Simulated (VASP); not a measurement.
# BRu4 (P6/mmm) in VASP: a series of runs

BRu4 is run at these levels: PBE; tasks: single point, relaxation of cell and atoms.

All numbers are computed with VASP 6.6.1; they aren't measurements. Logs are shortened: lines on timing, memory, paths and dates and some standing lists are left out, and cuts for length are marked.

## 1. The cell of the first run

Symmetry: P6/mmm, No. 191, hexagonal system. The conventional cell has a = 3.444 Å, b = 3.444 Å, c = 6.033 Å, α = 90.00°, β = 90.00°, γ = 120.00°. Within 2.6 Å of B (site symmetry 6/mmm) lie 8 Ru at 1.98 to 1.99 Å. Within 2.6 Å of Ru (site symmetry 6mm) lie 1 B at 1.98 Å and 1 Ru at 2.07 Å. Ru (site symmetry -6m2) has 3 Ru at 1.99 Å and 3 B at 1.99 Å within 2.6 Å.

The cell was generated, and may not be a known phase.

## 2. Single point, PBE

File INCAR:

```
SYSTEM = BRu4
  ALGO = Normal
  EDIFF = 1E-6
  ENCUT = 520
  GGA = PE
  ISIF = 2
  ISMEAR = 0
  LASPH = .TRUE.
  LCHARG = .TRUE.
  LELF = .TRUE.
  LREAL = .FALSE.
  LVHAR = .TRUE.
  LWAVE = .FALSE.
  NBANDS = 38
  NELM = 60
  PREC = Accurate
  SIGMA = 0.1
```

File KPOINTS:

```
k-points
0
G
  6 6 4
  0 0 0
```

File POSCAR:

```
BRu4
1.0
    3.4438873600      0.0000000000      0.0000000000
   -1.7219436800      2.9824939400      0.0000000000
    0.0000000000      0.0000000000      6.0332035400
B Ru
1 4
Direct
    0.0000000000      0.0000000000      0.0000000000
    0.0000000000      0.0000000000      0.6716136400
    0.0000000000      0.0000000000      0.3283863600
    0.3333333300      0.6666666700      0.0000000000
    0.6666666700      0.3333333300      0.0000000000
```

Potentials or basis: VASP PAW PBE potentials, release 64 (B, Ru_pv).

On the command line:

```sh
> cat potpaw_PBE.64/B/POTCAR potpaw_PBE.64/Ru_pv/POTCAR > POTCAR
> mpirun -np 1 vasp_std > vasp.out
```

OUTCAR:

```text
SYSTEM = BRu4
   EDIFF = 1E-6
   ENCUT = 520
   GGA = PE
   ISIF = 2
   ISMEAR = 0
   LASPH = .TRUE.
   LREAL = .FALSE.
   NELM = 60
   PREC = Accurate

 ion  position               nearest neighbor table
   1  0.000  0.000  0.000-   2 1.98   3 1.98   4 1.99   5 1.99   4 1.99   5 1.99   5 1.99   4 1.99

   2  0.000  0.000  0.672-   1 1.98   3 2.07   4 2.81   5 2.81   4 2.81   5 2.81   5 2.81   4 2.81

   3  0.000  0.000  0.328-   1 1.98   2 2.07   4 2.81   5 2.81   4 2.81   5 2.81   5 2.81   4 2.81

   4  0.333  0.667  0.000-   5 1.99   1 1.99   5 1.99   1 1.99   1 1.99   5 1.99   3 2.81   2 2.81
                             3 2.81   2 2.81   3 2.81   2 2.81
   5  0.667  0.333  0.000-   4 1.99   1 1.99   4 1.99   1 1.99   1 1.99   4 1.99   3 2.81   2 2.81
                             2 2.81   3 2.81   2 2.81   3 2.81

  LATTYP: Found a hexagonal cell.
 ALAT       =     3.4438873600
 C/A-ratio  =     1.7518585567

  Lattice vectors:

 A1 = (   3.4438873600,   0.0000000000,   0.0000000000)
 A2 = (  -1.7219436800,   2.9824939400,   0.0000000000)
 A3 = (   0.0000000000,   0.0000000000,   6.0332035400)

Analysis of symmetry for initial positions (statically):
=====================================================================
 Subroutine PRICEL returns:
 Original cell was already a primitive cell.

 Routine SETGRP: Setting up the symmetry group for a
 hexagonal supercell.

 Subroutine GETGRP returns: Found 24 space group operations
 (whereof 24 operations were pure point group operations)
 out of a pool of 24 trial point group operations.

The static configuration has the point symmetry D_6h.

Analysis of symmetry for dynamics (positions and initial velocities):
=====================================================================
 Subroutine PRICEL returns:
 Original cell was already a primitive cell.

 Routine SETGRP: Setting up the symmetry group for a
 hexagonal supercell.

 Subroutine GETGRP returns: Found 24 space group operations
 (whereof 24 operations were pure point group operations)
 out of a pool of 24 trial point group operations.

The dynamic configuration has the point symmetry D_6h.

 Subroutine INISYM returns: Found 24 space group operations
 (whereof 24 operations are pure point group operations),
 and found     1 'primitive' translations

----------------------------------------------------------------------------------------

                                     Primitive cell

  volume of cell :      61.9693

  direct lattice vectors                    reciprocal lattice vectors
     3.443887360  0.000000000  0.000000000     0.290369543  0.167644934  0.000000000
    -1.721943680  2.982493940  0.000000000     0.000000000  0.335289868  0.000000000
     0.000000000  0.000000000  6.033203540     0.000000000  0.000000000  0.165749422

  length of vectors
     3.443887360  3.443887359  6.033203540     0.335289868  0.335289868  0.165749422

  position of ions in fractional coordinates (direct lattice)
     0.000000000  0.000000000  0.000000000
     0.000000000  0.000000000  0.671613640
     0.000000000  0.000000000  0.328386360
     0.333333330  0.666666670  0.000000000
     0.666666670  0.333333330  0.000000000

  ion indices of the primitive-cell ions
   primitive index   ion index
                 1           1
                 2           2
                 3           3
                 4           4
                 5           5

----------------------------------------------------------------------------------------

 KPOINTS: k-points

Automatic generation of k-mesh.
 Grid dimensions read from file:
 generate k-points for:    6    6    4

 Generating k-lattice:

  Cartesian coordinates                     Fractional coordinates (reciprocal lattice)
     0.048394924  0.027940822  0.000000000     0.166666667  0.000000000  0.000000000
     0.000000000  0.055881645  0.000000000     0.000000000  0.166666667  0.000000000
     0.000000000  0.000000000  0.041437356     0.000000000  0.000000000  0.250000000

  Length of vectors
     0.055881645  0.055881645  0.041437356

  Shift w.r.t. Gamma in fractional coordinates (k-lattice)
     0.000000000  0.000000000  0.000000000

 Subroutine IBZKPT returns following result:
 ===========================================

 Found     21 irreducible k-points:

 Following reciprocal coordinates:
            Coordinates               Weight
  0.000000  0.000000  0.000000      1.000000
  0.166667 -0.000000  0.000000      6.000000
  0.333333 -0.000000  0.000000      6.000000
  0.500000 -0.000000  0.000000      3.000000
  0.166667  0.166667  0.000000      6.000000
  0.333333  0.166667  0.000000     12.000000
[... 13 lines left out ...]
  0.333333  0.166667  0.500000     12.000000
  0.333333  0.333333  0.500000      2.000000
   k-points           NKPTS =     21   k-points in BZ     NKDIM =     21   number of bands    NBANDS=     38
   number of dos      NEDOS =    301   number of ions     NIONS =      5
   total plane-waves  NPLWV =  37632
   dimension x,y,z NGX =    28 NGY =   28 NGZ =   48
   dimension x,y,z NGXF=    56 NGYF=   56 NGZF=   96
   ions per type =               1   4
   NGX,Y,Z   is equivalent  to a cutoff of  13.52, 13.52, 13.23 a.u.
   NGXF,Y,Z  is equivalent  to a cutoff of  27.03, 27.03, 26.45 a.u.
 SYSTEM =  BRu4
   PREC   = accura    normal or accurate (medium, high low for compatibility)
   ISTART =      0    job   : 0-new  1-cont  2-samecut
   ICHARG =      2    charge: 1-file 2-atom 10-const
   ISPIN  =      1    spin polarized calculation?
   LNONCOLLINEAR =      F non collinear calculations
   LSORBIT =      F    spin-orbit coupling
   LASPH  =      T    aspherical Exc in radial PAW
   ENCUT  =  520.0 eV  38.22 Ry    6.18 a.u.   6.40  6.40 11.22*2*pi/ulx,y,z
   NELM   =     60;   NELMIN=  2; NELMDL= -5     # of ELM steps
   EDIFF  = 0.1E-05   stopping-criterion for ELM
   LREAL  =      F    real-space projection
   EDIFFG = 0.1E-04   stopping-criterion for IOM
   NSW    =      0    number of steps for IOM
   IBRION =     -1    ionic relax: 0-MD 1-quasi-New 2-CG
   NFREE  =      0    steps in history (QN), initial steepest desc. (CG)
   ISIF   =      2    stress and relaxation
   ISYM   =      2    0-nonsym 1-usesym 2-fastsym
   POTIM  = 0.5000    time-step for ionic-motion
   TEBEG  =    0.0;   TEEND  =   0.0 temperature during run
   PSTRESS=    0.0 pullay stress
   NELECT =      59.0000    total number of electrons
   NUPDOWN=      -1.0000    fix difference up-down
   EMIN   =  10.00;   EMAX   =-10.00  energy-range for DOS
   EFERMI =   0.00;   METHOD = LEGACY
   ISMEAR =     0;   SIGMA  =   0.10  broadening in eV -4-tet -1-fermi 0-gaus
   EFERMI_NEDOS =   21; number of points for ismear=-14 and -15
   IALGO  =     38    algorithm
   IMIX   =      4    mixing-type and parameters
     AMIX     =   0.40;   BMIX     =  1.00
     AMIX_MAG =   1.60;   BMIX_MAG =  1.00
  volume/ion in A,a.u.               =      12.39        83.64
  Fermi-wavevector in a.u.,A,eV,Ry     =   1.610522  3.043445 35.290536  2.593781
  Thomas-Fermi vector in A             =   2.706059
   LORBIT       =      0    0 simple, 1 ext, 2 COOP (PROOUT), +10 PAW based schemes
   GGA     = PE    functional components
   LHFCALC =     F    Hartree Fock is set to
   AEXX    =    0.0000 exact exchange contribution
   IVDW    =     0    specifies the selected vdW correction
   LEPSILON=     F    determine dielectric tensor
   LRPA    =     F    only Hartree local field effects (RPA)
 non-spin polarized calculation
 Gauss-broadening in eV      SIGMA  =   0.10
  energy-cutoff  :      520.00
  volume of cell :       61.97
 maximum number of plane-waves:      1694
 NGX is ok and might be reduce to    28

 number of electron      58.9999994 magnetization

 Free energy of the ion-electron system (eV)
  ---------------------------------------------------
  ext. energy  EPLUGINS =         0.00000000
  ---------------------------------------------------
  free energy    TOTEN  =       -27.08922287 eV

  energy without entropy =      -27.05767936  energy(sigma->0) =      -27.07345112

 E-fermi :  12.3341     XC(G=0): -13.3140

 val. band max:       12.3333059795   @ k =   0.3333   0.3333   0.5000
 cond. band min:      12.3348314837   @ k =   0.1667  -0.0000   0.5000
 fundamental gap:      0.0015255043
 Fermi energy:        12.3341445933

 k-point     1 :       0.0000    0.0000    0.0000
  band No.  band energies     occupation
      1     -34.8963      2.00000
      2     -34.8963      2.00000
      3     -32.5989      2.00000
      4     -32.5110      2.00000
      5     -31.1361      2.00000
      6     -30.8485      2.00000
[... 30 lines left out ...]
     37      22.0156      0.00000
     38      22.0807      0.00000

 k-point     2 :       0.1667   -0.0000    0.0000
  band No.  band energies     occupation
      1     -35.0121      2.00000
      2     -34.7137      2.00000
      3     -32.5170      2.00000
      4     -32.5161      2.00000
      5     -31.2259      2.00000
      6     -30.9808      2.00000
[... 30 lines left out ...]
     37      20.3491      0.00000
     38      21.4149      0.00000

 k-point     3 :       0.3333   -0.0000    0.0000
  band No.  band energies     occupation
      1     -35.2209      2.00000
      2     -34.2909      2.00000
      3     -32.5062      2.00000
      4     -32.3033      2.00000
      5     -31.4565      2.00000
      6     -31.3596      2.00000
[... 30 lines left out ...]
     37      16.9303      0.00000
     38      19.5454      0.00000

 k-point     4 :       0.5000   -0.0000    0.0000
  band No.  band energies     occupation
      1     -35.3163      2.00000
      2     -34.0352      2.00000
      3     -32.4705      2.00000
      4     -32.1297      2.00000
      5     -31.6390      2.00000
      6     -31.6331      2.00000
[... 30 lines left out ...]
     37      16.5091      0.00000
     38      16.7315      0.00000
[... 580 lines left out ...]
      4     -32.2406      2.00000
      5     -31.3899      2.00000
      6     -31.3655      2.00000
[... 30 lines left out ...]
     37      18.6308      0.00000
     38      18.8751      0.00000

 k-point    20 :       0.3333    0.1667    0.5000
  band No.  band energies     occupation
      1     -35.4153      2.00000
      2     -33.7553      2.00000
      3     -32.5226      2.00000
      4     -32.1146      2.00000
      5     -31.9159      2.00000
      6     -31.6370      2.00000
[... 30 lines left out ...]
     37      16.9083      0.00000
     38      17.2949      0.00000

 k-point    21 :       0.3333    0.3333    0.5000
  band No.  band energies     occupation
      1     -35.5404      2.00000
      2     -32.8387      2.00000
      3     -32.8387      2.00000
      4     -32.5053      2.00000
      5     -31.8898      2.00000
      6     -31.8898      2.00000
[... 30 lines left out ...]
     37      16.5778      0.00000
     38      17.1560      0.00000

------------------------ aborting loop because EDIFF is reached ----------------------------------------

  FORCE on cell =-STRESS in cart. coord.  units (eV):
  Direction    XX          YY          ZZ          XY          YZ          ZX
  --------------------------------------------------------------------------------------
  -------------------------------------------------------------------------------------
  Total       70.1356203     70.1356202     20.8357097      0.0000000      0.0000000      0.0000000
  in kB     1813.3128491   1813.3128472    538.6943172      0.0000000      0.0000000      0.0000000
  external PRESSURE =    1388.4400045 kB  Pullay stress =       0.0000000 kB

 VOLUME and BASIS-vectors are now :
 -----------------------------------------------------------------------------
  energy-cutoff  :      520.00
  volume of cell :       61.97
      direct lattice vectors                 reciprocal lattice vectors
     3.443887360  0.000000000  0.000000000     0.290369543  0.167644934  0.000000000
    -1.721943680  2.982493940  0.000000000     0.000000000  0.335289868  0.000000000
     0.000000000  0.000000000  6.033203540     0.000000000  0.000000000  0.165749422

 POSITION                                       TOTAL-FORCE (eV/Angst)
 -----------------------------------------------------------------------------------
      0.00000      0.00000      0.00000        -0.000000     -0.000000      0.000000
      0.00000      0.00000      4.05198        -0.000000     -0.000000      3.460597
      0.00000      0.00000      1.98122        -0.000000      0.000000     -3.460597
     -0.00000      1.98833      0.00000        -0.000000     -0.000000      0.000000
      1.72194      0.99416      0.00000         0.000000      0.000000      0.000000
 -----------------------------------------------------------------------------------
    total drift:                                0.000000      0.000000     -0.000000

  FREE ENERGIE OF THE ION-ELECTRON SYSTEM (eV)
  ---------------------------------------------------
  free  energy   TOTEN  =       -27.0892228708 eV

  energy  without entropy=      -27.0576793637  energy(sigma->0) =      -27.07345112
```

It took 92 s on 1 thread of Oxide Virtual Turin-like, shared host; peak memory 0.16 GiB.

Results:

```yaml
Free_energy: -27.0892 eV
Pressure: 138.8 GPa
Largest_force: 3.461 eV/Å
Band_gap_on_the_k_mesh: zero (an odd number of electrons rules out a gap without spin polarisation)
```

Forces in eV/Å, atoms in the order of the input:
```
B    0.000  0.000  0.000
Ru   0.000  0.000  3.461
Ru   0.000  0.000 -3.461
Ru   0.000  0.000  0.000
Ru   0.000  0.000  0.000
```

Stress tensor (GPa, compression positive):
```
181.33   0.00   0.00
  0.00 181.33   0.00
  0.00   0.00  53.87
```

Levels at points of the mesh, in eV from the Fermi level:
```tsv
k point	band 25	band 26	band 27	band 28	band 29	band 30	band 31	band 32	band 33	band 34
(0.00, 0.00, 0.00)	-2.91	-2.85	-2.85	-2.37	-2.37	-0.97	-0.56	-0.56	-0.01	2.03
(0.50, 0.00, 0.00)	-2.31	-1.07	-0.57	-0.57	0.21	0.70	0.75	0.75	1.47	1.53
(0.00, 0.00, 0.50)	-1.68	-1.68	-1.32	-1.32	-1.29	-0.30	-0.30	0.01	0.73	0.73
(0.50, 0.00, 0.50)	-2.67	-1.29	-1.18	-0.47	0.55	0.96	1.17	1.30	1.33	1.50
```

Caveat: atoms lie so close that the PAW spheres overlap strongly, which falsifies energies and pressures; the stress differs along the axes, from 54 to 181 GPa; forces of over 1 eV/Å act on the atoms, so gaps and moduli don't describe the material at rest.

## 3. Single point, PBE

This run uses another cell than the first one, of 17.57 Å³/atom.

File INCAR:

```
SYSTEM = BRu4
PREC = Accurate
ENCUT = 520
EDIFF = 1E-6
ISMEAR = 0
SIGMA = 0.1
LREAL = .FALSE.
LASPH = .TRUE.
NELM = 80
ALGO = Normal
ISIF = 2
LWAVE = .FALSE.
LCHARG = .FALSE.
GGA = PE
NBANDS = 38
```

File KPOINTS:

```
regular mesh
0
G
  6 6 4
  0 0 0
```

File POSCAR:

```
BRu4
1.0
    4.0760018771      0.0000000000      0.0000000000
   -2.0380009385      3.5299211714      0.0000000000
    0.0000000000      0.0000000000      6.1058624537
B Ru
1 4
Direct
    0.0000000000      0.0000000000      0.0000000000
    0.0000000000      0.0000000000      0.6870801374
    0.0000000000      0.0000000000      0.3129198626
    0.3333333333      0.6666666667      0.0000000000
    0.6666666667      0.3333333333      0.0000000000
```

Potentials or basis: VASP PAW PBE potentials, release 64 (B, Ru_pv).

On the command line:

```sh
> cat potpaw_PBE.64/B/POTCAR potpaw_PBE.64/Ru_pv/POTCAR > POTCAR
> mpirun -np 1 vasp_std > vasp.out
```

Wall time 92 s (1 thread of Oxide Virtual Turin-like, shared host); peak memory 0.18 GiB.

The run converged. Its results:

```yaml
Free_energy: -37.4645 eV
Pressure: 0.1 GPa
Largest_force: 0.045 eV/Å
Band_gap_on_the_k_mesh: zero (an odd number of electrons rules out a gap without spin polarisation)
```

Forces on the atoms (eV/Å):
```
B    0.000  0.000  0.000
Ru   0.000  0.000  0.045
Ru   0.000  0.000 -0.045
Ru   0.000  0.000  0.000
Ru   0.000  0.000  0.000
```

Stress tensor (GPa, compression positive):
```
0.01 0.00 0.00
0.00 0.01 0.00
0.00 0.00 0.15
```

Levels at points of the mesh, in eV from the Fermi level:
| k point | band 27 | band 28 | band 29 | band 30 | band 31 | band 32 |
| --- | --- | --- | --- | --- | --- | --- |
| (0.00, 0.00, 0.00) | -1.79 | -1.55 | -1.55 | -0.25 | -0.06 | -0.06 |
| (0.50, 0.00, 0.00) | -0.90 | -0.82 | 0.22 | 0.36 | 0.43 | 0.43 |
| (0.00, 0.00, 0.50) | -0.90 | -0.70 | -0.70 | -0.23 | -0.22 | -0.22 |
| (0.50, 0.00, 0.50) | -1.28 | -0.87 | 0.14 | 0.14 | 0.60 | 0.62 |

(Part 1 of 2 ends here.)

The gap in the log of VASP goes by the Fermi energy; the results here count the filled bands.